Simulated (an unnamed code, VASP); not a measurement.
Y2ZnB4: VASP beside the unnamed code

```xyz
7
Lattice="4.3647 0.0000 0.0000 0.0000 4.3647 0.0000 0.0000 0.0000 5.0137" Properties=species:S:1:pos:R:3 pbc="T T T"
Y     2.1823    0.0000    2.5068
Y     0.0000    2.1823    2.5068
Zn    2.1823    2.1823    0.0000
B     3.0697    0.0000    0.0000
B     1.2950    0.0000    0.0000
B     0.0000    3.0697    0.0000
B     0.0000    1.2950    0.0000
```

Alike in both runs: task relaxation of cell and atoms; functional PBE; k mesh 8 × 8 × 8; occupations gaussian, width 0.1 eV; no spin polarisation.

|  | VASP | unnamed code |
| --- | --- | --- |
| version | VASP 6.6.1 | unnamed code |
| potentials or method | VASP PAW PBE potentials, release 64 (Y_sv, Zn, B) | scalar-relativistic, plane waves, PAW |
| plane-wave cutoff (eV) | 600 | 420 |
| valence electrons in the cell | 46 | 46 |

```tsv
	VASP	unnamed code	unnamed code less VASP
gap on the k mesh at the Fermi level, each at its own relaxed structure (eV)	none	none	-
relaxed volume (Å³/atom)	13.64	13.64	0.000
relaxed length of the cell vector where the two differ most in proportion (Å)	5.014	5.014	0.0000
```

A gap of «none» marks a metal or a gap that the smearing closes.

Noted on VASP's run: the relaxation stopped at its first step, so nothing moved.

Time and hardware:

- unnamed code: 51 s of wall time on 1 thread of an Arm Neoverse N1, started by `dft run input.yaml --threads 1 --pin off --max-ram 2560MiB --backend cpu --events-out ev --progress --plain --runs-dir out`.

Each run was timed once on a host shared with other jobs, which can slow it. The unnamed code's time covers its whole relaxation, of 2 steps. The unnamed code was a development build.
